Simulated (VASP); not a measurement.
# Rh8Pb15 (a cell with a defect) in VASP: single point with PBE

Aim: the single point of Rh8Pb15 (a cell with a defect) with PBE.

Program: VASP 6.6.1. These are calculated values, not measurements. Logs are shortened: lines on timing, memory, paths and dates and some standing lists are left out, and cuts for length are marked.

## (1) The cell of the first run

The cell holds a defect, 23 atoms: a = 10.974 Å, b = 10.974 Å, c = 5.487 Å, α = 106.21°, β = 106.21°, γ = 116.21°.

## (2) Single point, PBE

The input, INCAR:

```
PREC = Accurate
ENCUT = 400
EDIFF = 1E-6
ISMEAR = -1
SIGMA = 0.1
LREAL = F
LASPH = T
NELM = 120
ALGO = Normal
ISIF = 2
LWAVE = F
LCHARG = F
GGA = PE
NBANDS = 182
GGA_COMPAT = F
```

The input, KPOINTS:

```
Automatic mesh
0
Gamma
  2 2 3
```

The input, POSCAR:

```
Rh8Pb15
1.0
   -6.5881820000      6.5881820000      5.7977180000
    6.5881820000     -6.5881820000      5.7977180000
    3.2940910000      3.2940910000     -2.8988590000
Rh Pb
8 15
Direct
    0.1230315735      0.1237854234      0.0085776319
    0.3779374928      0.3810313661      0.0185753824
    0.1268078094      0.6295602380      0.0034457154
    0.3736147301      0.8501396652     -0.0494795074
    0.6373583882      0.1230824468     -0.0285579542
    0.8869701539      0.3854394585      0.0222891535
    0.6340952290      0.6285160723      0.0113407614
    0.8695245267      0.8712320539     -0.0088132052
    0.0853992095      0.1661841666      0.5177883671
    0.1704840983      0.4236993252      0.1841527754
    0.4078896361      0.3423063690      0.5105649783
    0.3320954315      0.5763738227      0.8382113609
    0.0850552112      0.6709254103      0.5033475092
    0.1617541323      0.9186026074      0.1920613304
    0.4219181870      0.8553504297      0.4862517459
    0.8399089649      0.0875693210      0.8274353987
    0.5010685699      0.1416480955      0.3017607892
    0.6507244351      0.3939397106      0.1032137546
    0.9067200154      0.3273427304      0.5056706084
    0.8231331015      0.5716692682      0.7923540971
    0.5817257975      0.6761239941      0.5013235821
    0.6718834961      0.9216738783      0.1723272065
    0.9247938218      0.8338485504      0.5067440456
```

Potentials or basis: VASP PAW PBE potentials, release 64 (Rh_pv, Pb_d).

On the command line:

```bash
$ cat potpaw_PBE.64/Rh_pv/POTCAR potpaw_PBE.64/Pb_d/POTCAR > POTCAR
$ mpirun -np 1 vasp_std > vasp.out
```

OUTCAR:

```text
PREC = Accurate
   ENCUT = 400
   EDIFF = 1E-6
   ISMEAR = -1
   LREAL = F
   LASPH = T
   NELM = 120
   ISIF = 2
   GGA = PE

 ion  position               nearest neighbor table
   1  0.123  0.124  0.009-  16 2.79   9 2.81  11 2.83  23 2.84  14 2.85   9 2.88   8 2.88  10 2.91
                             2 2.94
   2  0.378  0.381  0.019-  12 2.77  11 2.80  18 2.83  21 2.83  11 2.83  10 2.84   9 2.86   1 2.94
                             7 2.94
   3  0.127  0.630  0.003-  15 2.85  13 2.85  13 2.85  14 2.85   6 2.86  12 2.87  10 2.87   4 2.88
                            20 2.90  19 2.91
   4  0.374  0.850  0.951-  17 2.65  12 2.69  13 2.72  15 2.75  22 2.79  15 2.82   3 2.88   5 3.05
                            14 3.23
   5  0.637  0.123  0.971-  17 2.67  16 2.70  15 2.70  18 2.78  19 2.83   6 2.83  22 2.85   4 3.05
                            17 3.66
   6  0.887  0.385  0.022-  13 2.77  10 2.78  18 2.79  19 2.82   5 2.83   3 2.86  19 2.87  16 2.89
                            20 2.91
   7  0.634  0.629  0.011-  18 2.83   8 2.83  23 2.83  11 2.84  21 2.86  20 2.87  22 2.89  12 2.91
                            21 2.94   2 2.94
   8  0.870  0.871  0.991-  21 2.80  22 2.82  14 2.83   7 2.83  23 2.85  16 2.87   1 2.88  23 2.91
                            20 2.91   9 2.94
   9  0.085  0.166  0.518-   1 2.81   2 2.86   1 2.88   8 2.94  19 3.17  11 3.22  23 3.25  14 3.38
                            16 3.49  10 3.50  16 3.57  12 3.58  22 3.60  10 3.70
  10  0.170  0.424  0.184-   6 2.78   2 2.84   3 2.87   1 2.91  12 3.05  12 3.25  16 3.28  11 3.34
                            13 3.44   9 3.50  19 3.53  21 3.60   9 3.70  19 3.71  15 3.78
  11  0.408  0.342  0.511-   2 2.80   1 2.83   2 2.83   7 2.84  17 2.91   9 3.22  12 3.27  18 3.29
                            21 3.32  10 3.34  20 3.64  14 3.70  18 3.89
  12  0.332  0.576  0.838-   4 2.69   2 2.77   3 2.87   7 2.91  10 3.05  10 3.25  11 3.27  22 3.38
                            21 3.39  15 3.51  13 3.55   9 3.58  21 3.66  19 3.71  15 3.97
  13  0.085  0.671  0.503-   4 2.72   6 2.77   3 2.85   3 2.85  23 3.01  15 3.39  19 3.40  10 3.44
                            14 3.52  12 3.55  20 3.56  14 3.58  20 3.64  18 3.80
  14  0.162  0.919  0.192-   8 2.83   1 2.85   3 2.85  17 3.18   4 3.23  15 3.32  20 3.38   9 3.38
                            23 3.45  23 3.50  13 3.52  13 3.58  11 3.70
  15  0.422  0.855  0.486-   5 2.70   4 2.75   4 2.82   3 2.85  21 3.16  14 3.32  13 3.39  17 3.39
                            12 3.51  22 3.55  22 3.63  16 3.64  10 3.78  12 3.97
  16  0.840  0.088  0.827-   5 2.70   1 2.79   8 2.87   6 2.89  22 3.05  10 3.28  22 3.35  23 3.49
                            19 3.49   9 3.49  19 3.55   9 3.57  21 3.60  15 3.64
  17  0.501  0.142  0.302-   4 2.65   5 2.67  11 2.91  14 3.18  18 3.20  15 3.39  19 3.63   5 3.66
                            22 3.69  18 3.85  20 3.86
  18  0.651  0.394  0.103-   5 2.78   6 2.79   7 2.83   2 2.83  17 3.20  20 3.21  20 3.27  11 3.29
                            19 3.54  21 3.76  13 3.80  23 3.84  17 3.85  11 3.89
  19  0.907  0.327  0.506-   6 2.82   5 2.83   6 2.87   3 2.91   9 3.17  20 3.34  13 3.40  16 3.49
                            10 3.53  22 3.53  18 3.54  16 3.55  17 3.63  12 3.71  10 3.71
  20  0.823  0.572  0.792-   7 2.87   3 2.90   8 2.91   6 2.91  18 3.21  18 3.27  19 3.34  14 3.38
                            21 3.50  23 3.55  13 3.56  11 3.64  13 3.64  23 3.65  17 3.86
  21  0.582  0.676  0.501-   8 2.80   2 2.83   7 2.86   7 2.94  15 3.16  11 3.32  23 3.36  12 3.39
                            22 3.44  20 3.50  22 3.59  10 3.60  16 3.60  12 3.66  18 3.76
  22  0.672  0.922  0.172-   4 2.79   8 2.82   5 2.85   7 2.89  16 3.05  16 3.35  12 3.38  21 3.44
                            19 3.53  23 3.54  15 3.55  21 3.59   9 3.60  15 3.63  17 3.69
  23  0.925  0.834  0.507-   7 2.83   1 2.84   8 2.85   8 2.91  13 3.01   9 3.25  21 3.36  14 3.45
                            16 3.49  14 3.50  22 3.54  20 3.55  20 3.65  18 3.84

  Warning from LATTYP: Got some problem with cell dimensions!
  Tried to take original basis but could not verify dimensions!
  LATTYP: Found a base centered monoclinic cell.
 ALAT       =    10.9736875360
 B/A-ratio  =     1.6980793931
 C/A-ratio  =     0.5000000000
 COS(beta)  =    -0.4417368127

  Lattice vectors:

 A1 = (   3.2940910000,  -9.8822730000,  -2.8988590000)
 A2 = (  -9.8822730000,   3.2940910000,  -2.8988590000)
 A3 = (   3.2940910000,   3.2940910000,  -2.8988590000)

Analysis of symmetry for initial positions (statically):
=====================================================================
 Subroutine PRICEL returns:
 Original cell was already a primitive cell.

 Routine SETGRP: Setting up the symmetry group for a
 base centered monoclinic supercell.

 Subroutine GETGRP returns: Found  1 space group operations
 (whereof  1 operations were pure point group operations)
 out of a pool of  4 trial point group operations.

The static configuration has the point symmetry C_1 .

Analysis of symmetry for dynamics (positions and initial velocities):
=====================================================================
 Subroutine PRICEL returns:
 Original cell was already a primitive cell.

 Routine SETGRP: Setting up the symmetry group for a
 base centered monoclinic supercell.

[... 88 lines left out ...]
     0.050595647  0.050595647  0.000000000     0.000000000  0.000000000  0.333333333

  Length of vectors
     0.057439750  0.057439750  0.071553051

  Shift w.r.t. Gamma in fractional coordinates (k-lattice)
     0.000000000  0.000000000  0.000000000

 Subroutine IBZKPT returns following result:
 ===========================================

 Found      8 irreducible k-points:

 Following reciprocal coordinates:
            Coordinates               Weight
  0.000000  0.000000  0.000000      1.000000
  0.500000  0.000000  0.000000      1.000000
  0.000000  0.500000  0.000000      1.000000
  0.500000  0.500000 -0.000000      1.000000
  0.000000  0.000000  0.333333      2.000000
  0.500000  0.000000  0.333333      2.000000
  0.000000  0.500000 -0.333333      2.000000
  0.500000  0.500000  0.333333      2.000000
   k-points           NKPTS =      8   k-points in BZ     NKDIM =      8   number of bands    NBANDS=    182
   number of dos      NEDOS =    301   number of ions     NIONS =     23
   total plane-waves  NPLWV = 186624
   dimension x,y,z NGX =    72 NGY =   72 NGZ =   36
   dimension x,y,z NGXF=   144 NGYF=  144 NGZF=   72
   ions per type =               8  15
   NGX,Y,Z   is equivalent  to a cutoff of  10.91, 10.91, 10.91 a.u.
   NGXF,Y,Z  is equivalent  to a cutoff of  21.82, 21.82, 21.82 a.u.
 SYSTEM =  unknown system
   PREC   = accura    normal or accurate (medium, high low for compatibility)
   ISTART =      0    job   : 0-new  1-cont  2-samecut
   ICHARG =      2    charge: 1-file 2-atom 10-const
   ISPIN  =      1    spin polarized calculation?
   LNONCOLLINEAR =      F non collinear calculations
   LSORBIT =      F    spin-orbit coupling
   LASPH  =      T    aspherical Exc in radial PAW
   ENCUT  =  400.0 eV  29.40 Ry    5.42 a.u.  17.90 17.90  8.95*2*pi/ulx,y,z
   NELM   =    120;   NELMIN=  2; NELMDL= -5     # of ELM steps
   EDIFF  = 0.1E-05   stopping-criterion for ELM
   LREAL  =      F    real-space projection
   EDIFFG = 0.1E-04   stopping-criterion for IOM
   NSW    =      0    number of steps for IOM
[... 5 lines left out ...]
   TEBEG  =    0.0;   TEEND  =   0.0 temperature during run
   PSTRESS=    0.0 pullay stress
   NELECT =     330.0000    total number of electrons
   NUPDOWN=      -1.0000    fix difference up-down
   EMIN   =  10.00;   EMAX   =-10.00  energy-range for DOS
   EFERMI =   0.00;   METHOD = LEGACY
   ISMEAR =    -1;   SIGMA  =   0.10  broadening in eV -4-tet -1-fermi 0-gaus
   EFERMI_NEDOS =   21; number of points for ismear=-14 and -15
   IALGO  =     38    algorithm
   IMIX   =      4    mixing-type and parameters
     AMIX     =   0.40;   BMIX     =  1.00
     AMIX_MAG =   1.60;   BMIX_MAG =  1.00
  volume/ion in A,a.u.               =      21.88       147.67
  Fermi-wavevector in a.u.,A,eV,Ry     =   1.422242  2.687647 27.521474  2.022771
  Thomas-Fermi vector in A             =   2.542966
   LORBIT       =      0    0 simple, 1 ext, 2 COOP (PROOUT), +10 PAW based schemes
   GGA     = PE    functional components
   LHFCALC =     F    Hartree Fock is set to
   AEXX    =    0.0000 exact exchange contribution
   IVDW    =     0    specifies the selected vdW correction
   LEPSILON=     F    determine dielectric tensor
   LRPA    =     F    only Hartree local field effects (RPA)
 non-spin polarized calculation
  energy-cutoff  :      400.00
  volume of cell :      503.29
 maximum number of plane-waves:      9176
 NGX is ok and might be reduce to    72
   NGX = 35   NGY = 35   NGZ = 17

 number of electron     329.9999999 magnetization

 Free energy of the ion-electron system (eV)
  ---------------------------------------------------
  ext. energy  EPLUGINS =         0.00000000
  ---------------------------------------------------
  free energy    TOTEN  =      -110.19402992 eV

  energy without entropy =     -109.75722673  energy(sigma->0) =     -109.97562832

 E-fermi :   9.3392     XC(G=0): -11.5277

 val. band max:        9.3072444272   @ k =   0.0000   0.5000  -0.3333
 cond. band min:       9.3404869931   @ k =   0.5000   0.0000   0.3333
 fundamental gap:      0.0332425659
 Fermi energy:         9.3392017135

 k-point     1 :       0.0000    0.0000    0.0000
  band No.  band energies     occupation
      1     -36.7015      2.00000
      2     -36.6705      2.00000
      3     -36.6465      2.00000
      4     -36.5953      2.00000
      5     -36.5858      2.00000
      6     -36.5743      2.00000
[... 1429 lines left out ...]
    176      11.4472      0.00000
    177      11.8077      0.00000
 [bands above 177 left out]

------------------------ aborting loop because EDIFF is reached ----------------------------------------

  FORCE on cell =-STRESS in cart. coord.  units (eV):
  Direction    XX          YY          ZZ          XY          YZ          ZX
  --------------------------------------------------------------------------------------
  -------------------------------------------------------------------------------------
  Total       26.4883671     21.8336233     22.8189207     -3.4159821      0.4096529     -0.2706938
  in kB       84.3232834     69.5053344     72.6419379    -10.8744652      1.3040925     -0.8617289
  external PRESSURE =      75.4901852 kB  Pullay stress =       0.0000000 kB

 VOLUME and BASIS-vectors are now :
 -----------------------------------------------------------------------------
  energy-cutoff  :      400.00
  volume of cell :      503.29
      direct lattice vectors                 reciprocal lattice vectors
    -6.588182000  6.588182000  5.797718000     0.000000000  0.075893471  0.086240828
     6.588182000 -6.588182000  5.797718000     0.075893471  0.000000000  0.086240828
     3.294091000  3.294091000 -2.898859000     0.151786942  0.151786942  0.000000000

 POSITION                                       TOTAL-FORCE (eV/Angst)
 -----------------------------------------------------------------------------------
      0.03322      0.02329      1.40611         0.031562     -0.039619     -0.003642
      0.08157      0.04081      4.34644        -0.013564     -0.083083      0.014360
      3.32358     -3.30087      4.37522        -0.000459     -0.023681     -0.023119
      6.27053     -0.00833      4.33956         0.114133     -0.063154     -0.015661
     -0.18813      6.58816      1.59275        -0.002810     -0.091311     -0.020205
     -3.23075      3.37760      7.31246        -0.001714     -0.067907     -0.018427
[... 15 lines left out ...]
      2.21333     -1.07800      8.73944        -0.018890     -0.007901     -0.007890
      1.07010      2.26842      8.72713        -0.015882     -0.033522      0.017494
 -----------------------------------------------------------------------------------
    total drift:                                0.000527      0.000776      0.000141

  FREE ENERGIE OF THE ION-ELECTRON SYSTEM (eV)
  ---------------------------------------------------
  free  energy   TOTEN  =      -110.1940299191 eV

  energy  without entropy=     -109.7572267264  energy(sigma->0) =     -109.97562832
```

Run time: 22 min. Hardware: 1 thread of Intel Xeon 8259CL, shared host; peak memory 0.59 GiB.

What came out:

* Free energy: -110.1940 eV
* Pressure: 7.5 GPa
* Largest force: 0.765 eV/Å
* Band gap on the k mesh: zero (bands 165 and 166 overlap by 0.29 eV)

Forces in eV/Å, atoms in the order of the input:
```
Rh   0.032 -0.040 -0.004
Rh  -0.014 -0.083  0.014
Rh   0.000 -0.024 -0.023
Rh   0.114 -0.063 -0.016
Rh  -0.003 -0.091 -0.020
Rh  -0.002 -0.068 -0.018
Rh  -0.049 -0.025 -0.008
Rh  -0.012 -0.001  0.014
Pb  -0.008 -0.013  0.003
Pb   0.005 -0.031 -0.011
Pb  -0.045 -0.087  0.009
Pb  -0.001 -0.048  0.042
Pb  -0.003 -0.034 -0.004
Pb  -0.101 -0.069  0.105
Pb  -0.039  0.054 -0.086
Pb   0.011 -0.029 -0.011
Pb   0.188  0.738  0.062
Pb   0.021 -0.041 -0.079
Pb  -0.043  0.005  0.024
Pb  -0.006 -0.008 -0.017
Pb  -0.011 -0.001  0.015
Pb  -0.019 -0.008 -0.008
Pb  -0.016 -0.034  0.017
```

Caveat: the k points lie up to 0.43 Å⁻¹ apart; spin-orbit coupling is left out, which moves the levels of the heavy elements.

The gap in the log of VASP goes by the Fermi energy; the results here count the filled bands.